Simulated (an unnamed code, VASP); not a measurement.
# Two plane-wave programs on Rb

```
CELL_PARAMETERS angstrom
-3.01246 3.01246 2.78440
3.01246 -3.01246 2.78440
3.01246 3.01246 -2.78440
ATOMIC_POSITIONS crystal
Rb 0.00000 0.00000 0.00000
```

Alike in both runs: task single point; functional r2SCAN0; k mesh 4 × 4 × 4; occupations gaussian, width 0.1 eV; no spin polarisation.

```csv
,VASP,unnamed code
version,VASP 6.6.1,unnamed code
potentials or method,"VASP PAW PBE potentials, release 64 (Rb_sv)",unnamed-code PAW earlier set
plane-wave cutoff (eV),520,390
valence electrons in the cell,9,9
```

|  | VASP | unnamed code | unnamed code less VASP |
| --- | --- | --- | --- |
| gap on the k mesh at the Fermi level (eV) | none | none | - |
| pressure (GPa) | -0.1 | -0.1 | +0.02 |
| traceless stress, the component that is largest in VASP (GPa) | -0.24 | -0.24 | -0.001 |

VASP's potentials were made for PBE, not for r2SCAN0. A gap of «none» marks a metal or a gap that the smearing closes. With one functional, cell and mesh, what is left measures potentials, basis and numerics.

The k mesh is coarse, so the values compare programs but aren't converged.

Cost of the runs:

- unnamed code: 17 s of wall time on 1 thread of an Intel Xeon 6975P-C (Granite Rapids), started by `dft run input.yaml --threads 1 --pin off --max-ram 2560MiB --backend cpu --events-out ev --progress --plain --runs-dir out`.

Each run was timed once on a host shared with other jobs, which can slow it. A time includes anything else that the run computed. The unnamed code was a development build.
